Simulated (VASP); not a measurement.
# B (P4/mmm) in VASP: single point with PBE

Aim: the single point of B with PBE.

Everything below comes from runs of VASP 6.6.1. Logs are shortened: lines on timing, memory, paths and dates and some standing lists are left out, and cuts for length are marked.

## 1. The cell of the first run

It takes space group P4/mmm (No. 123, tetragonal). Conventional cell: a = 1.881 Å, b = 1.881 Å, c = 1.894 Å, α = 90.00°, β = 90.00°, γ = 90.00°. B (site symmetry 4/mmm) has 6 B at 1.88 to 1.89 Å within 2.5 Å.

The cell was generated, and may not be a known phase.

## 2. Single point, PBE

Input file INCAR:

```
SYSTEM = B
  PREC = Accurate
  ENCUT = 500
  EDIFF = 1E-6
  ISMEAR = 0
  SIGMA = 0.1
  LREAL = .False.
  LASPH = .True.
  NELM = 120
  ALGO = Normal
  ISIF = 2
  LWAVE = .False.
  LCHARG = .True.
  GGA = PE
  LELF = .True.
  LVHAR = .True.
  NBANDS = 8
  GGA_COMPAT = .False.
```

Input file KPOINTS:

```
Automatic mesh
0
Gamma
  28 28 30
  0 0 0
```

Input file POSCAR:

```
B
1.0
    1.8805719987      0.0000000000      0.0000000000
    0.0000000000      1.8805719987      0.0000000000
    0.0000000000      0.0000000000      1.8938401376
B
1
Direct
    0.0000000000      0.0000000000      0.5000000000
```

Potentials or basis: VASP PAW PBE potentials, release 64 (B).

Command:

```sh
> cat potpaw_PBE.64/B/POTCAR > POTCAR
> mpirun -np 1 vasp_std > vasp.out
```

OUTCAR:

```text
SYSTEM = B
   PREC = Accurate
   ENCUT = 500
   EDIFF = 1E-6
   ISMEAR = 0
   LREAL = .False.
   LASPH = .True.
   NELM = 120
   ISIF = 2
   GGA = PE

 ion  position               nearest neighbor table
   1  0.000  0.000  0.500-

  LATTYP: Found a simple tetragonal cell.
 ALAT       =     1.8805719987
 C/A-ratio  =     1.0070553741

  Lattice vectors:

 A1 = (   1.8805719987,   0.0000000000,   0.0000000000)
 A2 = (   0.0000000000,   1.8805719987,   0.0000000000)
 A3 = (   0.0000000000,   0.0000000000,   1.8938401376)

Analysis of symmetry for initial positions (statically):
=====================================================================
 Subroutine PRICEL returns:
 Original cell was already a primitive cell.

 Routine SETGRP: Setting up the symmetry group for a
 simple tetragonal supercell.

 Subroutine GETGRP returns: Found 16 space group operations
 (whereof 16 operations were pure point group operations)
 out of a pool of 16 trial point group operations.

The static configuration has the point symmetry D_4h.

Analysis of symmetry for dynamics (positions and initial velocities):
=====================================================================
 Subroutine PRICEL returns:
 Original cell was already a primitive cell.

 Routine SETGRP: Setting up the symmetry group for a
 simple tetragonal supercell.

 Subroutine GETGRP returns: Found 16 space group operations
 (whereof 16 operations were pure point group operations)
 out of a pool of 16 trial point group operations.

The dynamic configuration has the point symmetry D_4h.

 Subroutine INISYM returns: Found 16 space group operations
 (whereof 16 operations are pure point group operations),
 and found     1 'primitive' translations

----------------------------------------------------------------------------------------

                                     Primitive cell

  volume of cell :       6.6977

  direct lattice vectors                    reciprocal lattice vectors
     1.880571999  0.000000000  0.000000000     0.531753105  0.000000000  0.000000000
     0.000000000  1.880571999  0.000000000     0.000000000  0.531753105  0.000000000
     0.000000000  0.000000000  1.893840138     0.000000000  0.000000000  0.528027673

  length of vectors
     1.880571999  1.880571999  1.893840138     0.531753105  0.531753105  0.528027673

  position of ions in fractional coordinates (direct lattice)
     0.000000000  0.000000000  0.500000000

  ion indices of the primitive-cell ions
   primitive index   ion index
                 1           1

----------------------------------------------------------------------------------------

 KPOINTS: Automatic mesh

Automatic generation of k-mesh.
 Grid dimensions read from file:
 generate k-points for:   28   28   30

 Generating k-lattice:

  Cartesian coordinates                     Fractional coordinates (reciprocal lattice)
     0.018991182  0.000000000  0.000000000     0.035714286  0.000000000  0.000000000
     0.000000000  0.018991182  0.000000000     0.000000000  0.035714286  0.000000000
     0.000000000  0.000000000  0.017600922     0.000000000  0.000000000  0.033333333

  Length of vectors
     0.018991182  0.018991182  0.017600922

  Shift w.r.t. Gamma in fractional coordinates (k-lattice)
     0.000000000  0.000000000  0.000000000

 Subroutine IBZKPT returns following result:
 ===========================================

 Found   1920 irreducible k-points:

 Following reciprocal coordinates:
            Coordinates               Weight
  0.000000  0.000000  0.000000      1.000000
  0.035714  0.000000  0.000000      4.000000
  0.071429  0.000000  0.000000      4.000000
  0.107143  0.000000  0.000000      4.000000
  0.142857  0.000000  0.000000      4.000000
  0.178571  0.000000  0.000000      4.000000
[... 16 lines left out ...]
  0.285714  0.035714  0.000000      8.000000
  0.321429  0.035714  0.000000      8.000000
 [... further k-points ...]
   k-points           NKPTS =   1920   k-points in BZ     NKDIM =   1920   number of bands    NBANDS=      8
   number of dos      NEDOS =    301   number of ions     NIONS =      1
   total plane-waves  NPLWV =   2744
   dimension x,y,z NGX =    14 NGY =   14 NGZ =   14
   dimension x,y,z NGXF=    28 NGYF=   28 NGZF=   28
   ions per type =               1
   NGX,Y,Z   is equivalent  to a cutoff of  12.38, 12.38, 12.29 a.u.
   NGXF,Y,Z  is equivalent  to a cutoff of  24.75, 24.75, 24.58 a.u.
 SYSTEM =  B
   PREC   = accura    normal or accurate (medium, high low for compatibility)
   ISTART =      0    job   : 0-new  1-cont  2-samecut
   ICHARG =      2    charge: 1-file 2-atom 10-const
   ISPIN  =      1    spin polarized calculation?
   LNONCOLLINEAR =      F non collinear calculations
   LSORBIT =      F    spin-orbit coupling
   LASPH  =      T    aspherical Exc in radial PAW
   ENCUT  =  500.0 eV  36.75 Ry    6.06 a.u.   3.43  3.43  3.45*2*pi/ulx,y,z
   NELM   =    120;   NELMIN=  2; NELMDL= -5     # of ELM steps
   EDIFF  = 0.1E-05   stopping-criterion for ELM
   LREAL  =      F    real-space projection
   EDIFFG = 0.1E-04   stopping-criterion for IOM
   NSW    =      0    number of steps for IOM
   IBRION =     -1    ionic relax: 0-MD 1-quasi-New 2-CG
   NFREE  =      0    steps in history (QN), initial steepest desc. (CG)
   ISIF   =      2    stress and relaxation
   ISYM   =      2    0-nonsym 1-usesym 2-fastsym
   POTIM  = 0.5000    time-step for ionic-motion
   TEBEG  =    0.0;   TEEND  =   0.0 temperature during run
   PSTRESS=    0.0 pullay stress
   NELECT =       3.0000    total number of electrons
   NUPDOWN=      -1.0000    fix difference up-down
   EMIN   =  10.00;   EMAX   =-10.00  energy-range for DOS
   EFERMI =   0.00;   METHOD = LEGACY
   ISMEAR =     0;   SIGMA  =   0.10  broadening in eV -4-tet -1-fermi 0-gaus
   EFERMI_NEDOS =   21; number of points for ismear=-14 and -15
   IALGO  =     38    algorithm
   IMIX   =      4    mixing-type and parameters
     AMIX     =   0.40;   BMIX     =  1.00
     AMIX_MAG =   1.60;   BMIX_MAG =  1.00
  volume/ion in A,a.u.               =       6.70        45.20
  Fermi-wavevector in a.u.,A,eV,Ry     =   1.252586  2.367044 21.347151  1.568971
  Thomas-Fermi vector in A             =   2.386479
   LORBIT       =      0    0 simple, 1 ext, 2 COOP (PROOUT), +10 PAW based schemes
   GGA     = PE    functional components
   LHFCALC =     F    Hartree Fock is set to
   AEXX    =    0.0000 exact exchange contribution
   IVDW    =     0    specifies the selected vdW correction
   LEPSILON=     F    determine dielectric tensor
   LRPA    =     F    only Hartree local field effects (RPA)
 non-spin polarized calculation
 Gauss-broadening in eV      SIGMA  =   0.10
  energy-cutoff  :      500.00
  volume of cell :        6.70
 maximum number of plane-waves:       180
 NGX is ok and might be reduce to    14

 number of electron       3.0000000 magnetization

 Free energy of the ion-electron system (eV)
  ---------------------------------------------------
  ext. energy  EPLUGINS =         0.00000000
  ---------------------------------------------------
  free energy    TOTEN  =        -5.60927221 eV

  energy without entropy =       -5.60758488  energy(sigma->0) =       -5.60842855

 E-fermi :   7.0452     XC(G=0): -12.3818

 val. band max:        7.0433181215   @ k =   0.3214   0.1071   0.3667
 cond. band min:       7.0497874527   @ k =   0.5000   0.2500   0.5000
 fundamental gap:      0.0064693312
 Fermi energy:         7.0452136143

 k-point     1 :       0.0000    0.0000    0.0000
  band No.  band energies     occupation
      1      -8.7563      2.00000
      2      20.3633      0.00000
      3      20.7796      0.00000
      4      20.7796      0.00000
      5      30.9113      0.00000
      6      31.2286      0.00000
      7      40.1582      0.00000
      8      60.1841      0.00000

 k-point     2 :       0.0357    0.0000    0.0000
  band No.  band energies     occupation
      1      -8.7127      2.00000
      2      20.2948      0.00000
      3      20.4003      0.00000
      4      20.8162      0.00000
      5      31.0127      0.00000
      6      31.7095      0.00000
      7      40.1351      0.00000
      8      59.8246      0.00000

 k-point     3 :       0.0714    0.0000    0.0000
  band No.  band energies     occupation
      1      -8.5821      2.00000
      2      19.0666      0.00000
      3      20.5103      0.00000
      4      20.9254      0.00000
      5      31.1831      0.00000
      6      33.0487      0.00000
      7      40.0740      0.00000
      8      58.8085      0.00000

 k-point     4 :       0.1071    0.0000    0.0000
  band No.  band energies     occupation
      1      -8.3644      2.00000
      2      17.4582      0.00000
      3      20.6914      0.00000
      4      21.1052      0.00000
      5      31.4412      0.00000
      6      34.8214      0.00000
      7      40.0113      0.00000
      8      57.3179      0.00000

 k-point     5 :       0.1429    0.0000    0.0000
  band No.  band energies     occupation
      1      -8.0599      2.00000
      2      15.6943      0.00000
      3      20.9399      0.00000
      4      21.3518      0.00000
      5      31.7965      0.00000
      6      36.6514      0.00000
      7      40.0749      0.00000
      8      55.5655      0.00000

 k-point     6 :       0.1786    0.0000    0.0000
  band No.  band energies     occupation
      1      -7.6689      2.00000
      2      13.8861      0.00000
      3      21.2502      0.00000
      4      21.6595      0.00000
      5      32.2492      0.00000
      6      37.9434      0.00000
      7      40.7237      0.00000
      8      53.7148      0.00000

 k-point     7 :       0.2143    0.0000    0.0000
  band No.  band energies     occupation
      1      -7.1919      2.00000
      2      12.0886      0.00000
      3      21.6143      0.00000
      4      22.0205      0.00000
      5      32.7968      0.00000
      6      38.2657      0.00000
      7      42.2984      0.00000
      8      51.8706      0.00000
[... 133 lines left out ...]
 k-point    20 :       0.1786    0.0357    0.0000
  band No.  band energies     occupation
      1      -7.6253      2.00000
      2      13.9002      0.00000
      3      21.2723      0.00000
      4      21.2863      0.00000
      5      32.6271      0.00000
      6      38.0186      0.00000
      7      40.6745      0.00000
      8      53.7195      0.00000

 k-point    21 :       0.2143    0.0357    0.0000
  band No.  band energies     occupation
      1      -7.1483      2.00000
      2      12.1091      0.00000
      3      21.6413      0.00000
      4      21.6501      0.00000
      5      33.1673      0.00000
      6      38.2390      0.00000
      7      42.2991      0.00000
      8      51.8934      0.00000

 k-point    22 :       0.2500    0.0357    0.0000
  band No.  band energies     occupation
      1      -6.5860      2.00000
      2      10.3570      0.00000
      3      22.0553      0.00000
      4      22.0569      0.00000
      5      33.7955      0.00000
      6      38.0556      0.00000
      7      44.1875      0.00000
      8      50.1331      0.00000

 k-point    23 :       0.2857    0.0357    0.0000
  band No.  band energies     occupation
      1      -5.9393      2.00000
      2       8.6616      0.00000
      3      22.4922      0.00000
      4      22.4998      0.00000
      5      34.5044      0.00000
      6      37.7629      0.00000
      7      45.9474      0.00000
      8      48.4886      0.00000

 k-point    24 :       0.3214    0.0357    0.0000
  band No.  band energies     occupation
      1      -5.2102      2.00000
      2       7.0348      1.11755
      3      22.9369      0.00000
      4      22.9557      0.00000
      5      35.2830      0.00000
      6      37.4427      0.00000
      7      46.8733      0.00000
      8      46.9997      0.00000

 [... further k-points ...]

------------------------ aborting loop because EDIFF is reached ----------------------------------------

  FORCE on cell =-STRESS in cart. coord.  units (eV):
  Direction    XX          YY          ZZ          XY          YZ          ZX
  --------------------------------------------------------------------------------------
  -------------------------------------------------------------------------------------
  Total        0.0036340      0.0036340      0.0035760      0.0000000     -0.0000000      0.0000000
  in kB        0.8692975      0.8692975      0.8554356      0.0000000     -0.0000000      0.0000000
  external PRESSURE =       0.8646769 kB  Pullay stress =       0.0000000 kB

 VOLUME and BASIS-vectors are now :
 -----------------------------------------------------------------------------
  energy-cutoff  :      500.00
  volume of cell :        6.70
      direct lattice vectors                 reciprocal lattice vectors
     1.880571999  0.000000000  0.000000000     0.531753105  0.000000000  0.000000000
     0.000000000  1.880571999  0.000000000     0.000000000  0.531753105  0.000000000
     0.000000000  0.000000000  1.893840138     0.000000000  0.000000000  0.528027673

 POSITION                                       TOTAL-FORCE (eV/Angst)
 -----------------------------------------------------------------------------------
      0.00000      0.00000      0.94692         0.000000      0.000000      0.000000
 -----------------------------------------------------------------------------------
    total drift:                               -0.000000      0.000000      0.000000

  FREE ENERGIE OF THE ION-ELECTRON SYSTEM (eV)
  ---------------------------------------------------
  free  energy   TOTEN  =        -5.6092722139 eV

  energy  without entropy=       -5.6075848819  energy(sigma->0) =       -5.60842855
```

Wall time 19 s (1 thread of Intel Xeon 8481C, shared host); peak memory 0.18 GiB.

Results:

- Free energy: -5.6093 eV
- Pressure: 0.1 GPa
- Band gap on the k mesh: zero (an odd number of electrons rules out a gap without spin polarisation)

Levels at points of the mesh, in eV from the Fermi level:
```csv
k point,band 1,band 2,band 3,band 4,band 5,band 6
"(0.00, 0.00, 0.00)",-15.80,13.32,13.73,13.73,23.87,24.18
"(0.50, 0.00, 0.00)",-8.24,-6.17,17.26,17.63,29.89,31.31
"(0.50, 0.50, 0.00)",-1.92,-1.92,4.43,8.21,20.47,40.09
"(0.00, 0.00, 0.50)",-8.27,-6.37,17.51,17.51,30.07,31.35
"(0.50, 0.00, 0.50)",-2.07,-1.92,4.21,8.12,20.70,40.39
"(0.50, 0.50, 0.50)",3.34,3.34,3.52,16.50,16.60,16.60
```

Caveat: an odd number of electrons without spin polarisation forces a metal; a magnetic or distorted state may lie lower.
